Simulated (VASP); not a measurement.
## FeO (Wuestite): elastic constants with LDA

Crystal: FeO (Wuestite).

```xyz
2
Lattice="0.0000 2.1554 2.1554 2.1554 0.0000 2.1554 2.1554 2.1554 0.0000" Properties=species:S:1:pos:R:3 pbc="T T T"
Fe    0.0000    0.0000    0.0000
O     2.1554    2.1554    2.1554
```

| Quantity | Value |
| --- | --- |
| Program | VASP 6.6.1 |
| Task | elastic constants |
| Functional | LDA |
| Potentials or basis | VASP PAW LDA potentials, release 64 (Fe, O) |
| Cutoff | 600 eV |
| k mesh | 8 × 8 × 8 |
| Occupations | fermi-dirac, width 0.05 eV |
| Spin | collinear spin, ferromagnetic start |
| Starting moments | [3.0, 0.0] μB |
| Dipole correction | no |
| Ions in elastic constants | relaxed |
| Further INCAR settings | ALGO = Normal; EDIFF = 1e-08; IBRION = 6; POTIM = 0.015; NSW = 1; ISIF = 3 |

```
Net moment                                              : 3.99 μB per cell
Site moments                                            : Fe +3.56; O +0.32 μB
Valence electrons inside the program's atomic spheres   : Fe 6.77; O 4.95
Elastic constants C11, C12, C44                         : 169, 132, 34 GPa
Voigt bulk modulus                                      : 144 GPa
Highest phonon frequency at Γ, LO-TO splitting left out : 189 cm⁻¹
```

Phonon frequencies in cm⁻¹ (negative: imaginary):
| q point | frequencies |
| --- | --- |
| (0.000, 0.000, 0.000) | 0 0 0 189 189 189 |

Elastic tensor in Voigt notation (GPa, in the Cartesian axes of the cell as first typed):
```
169 132 132   0   0   0
132 169 132   0   0   0
132 132 169   0   0   0
  0   0   0  34   0   0
  0   0   0   0  34   0
  0   0   0   0   0  34
```

Clamped-ion elastic tensor (GPa):
```
169 132 132   0   0   0
132 169 132   0   0   0
132 132 169   0   0   0
  0   0   0  34   0   0
  0   0   0   0  34   0
  0   0   0   0   0  34
```

It took 3.4 min on 1 thread of Intel(R) Xeon(R) 6975P-C (Granite Rapids), with other jobs on the host, peak memory 0.27 GiB.

Pressure term: the cell is under a tension of 15.6 GPa (a pressure of −15.6 GPa), the mean of the first three numbers on OUTCAR's first "in kB" line. VASP's IBRION = 6 tables leave the pressure out of the nine constants of the upper-left block (C11, C12, …, C33). This is a convention, and it matters only for a stressed cell: the moduli and the test of stability need the slopes of stress against strain, which include it. So 15.6 GPa was taken from those nine, and the others, such as C44, are unchanged. That makes C11 169 GPa in place of 185, and the Voigt bulk modulus 144 GPa in place of 160.

Caveat: the cell is under stress, which shifts elastic constants; a cell with one magnetic atom can't hold antiferromagnetic order, which such compounds often take.
